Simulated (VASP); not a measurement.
Write the native input for VASP 6.6.1 that does the following.

| Item | Value |
| --- | --- |
| Task | single point |
| Functional | PBE |
| Potentials or basis | VASP PAW PBE potentials, release 64 (Si, B) |
| Cutoff | 500 eV |
| k mesh | 6 × 6 × 6 |
| Occupations | gaussian, width 0.1 eV |
| Spin | no spin polarisation |
| Dipole correction | no |
| Further INCAR settings | ALGO = Normal; EDIFF = 1e-06; NBANDS = 20 |

The structure of SiB6 lies in POSCAR:

```
SiB6
1.0
    0.0000000000      3.4563193956      3.4563193956
    3.4563193956      0.0000000000      3.4563193956
    3.4563193956      3.4563193956      0.0000000000
Si B
1 6
Direct
    0.5000000000      0.5000000000      0.5000000000
    0.7500000000      0.7500000000      0.7500000000
    0.3371100986      0.3371100986      0.3371100986
    0.3371100986      0.3371100986     -0.0113302959
    0.3371100986     -0.0113302959      0.3371100986
   -0.0113302959      0.3371100986      0.3371100986
    0.0000000000      0.0000000000      0.0000000000
```

The cell was generated, and may not be a known phase.

The input as run:

INCAR

```
SYSTEM = SiB6
PREC = Accurate ; ENCUT = 500
EDIFF = 1E-6 ; ISMEAR = 0
SIGMA = 0.1 ; LREAL = .False.
LASPH = .True. ; NELM = 120
ALGO = Normal ; ISIF = 2
LWAVE = .False. ; LCHARG = .True.
GGA = PE ; LELF = .True.
LVHAR = .True. ; NBANDS = 20
GGA_COMPAT = .False.
```

KPOINTS

```
regular mesh
0
Gamma
  6 6 6
  0 0 0
```

Potentials or basis: VASP PAW PBE potentials, release 64 (Si, B).

Launch:

```console
$ cat potpaw_PBE.64/Si/POTCAR potpaw_PBE.64/B/POTCAR > POTCAR
$ mpirun -np 1 vasp_std > vasp.out
```

It gave:

| Item | Value |
| --- | --- |
| Pressure | 0.0 GPa |
| Largest force | 0.045 eV/Å |
| Band gap on the k mesh | zero (bands 11 and 12 overlap by 2.05 eV) |

Run time: 17 s on 1 thread of Intel Xeon 8481C, with other jobs on the host, peak memory 0.2 GiB.
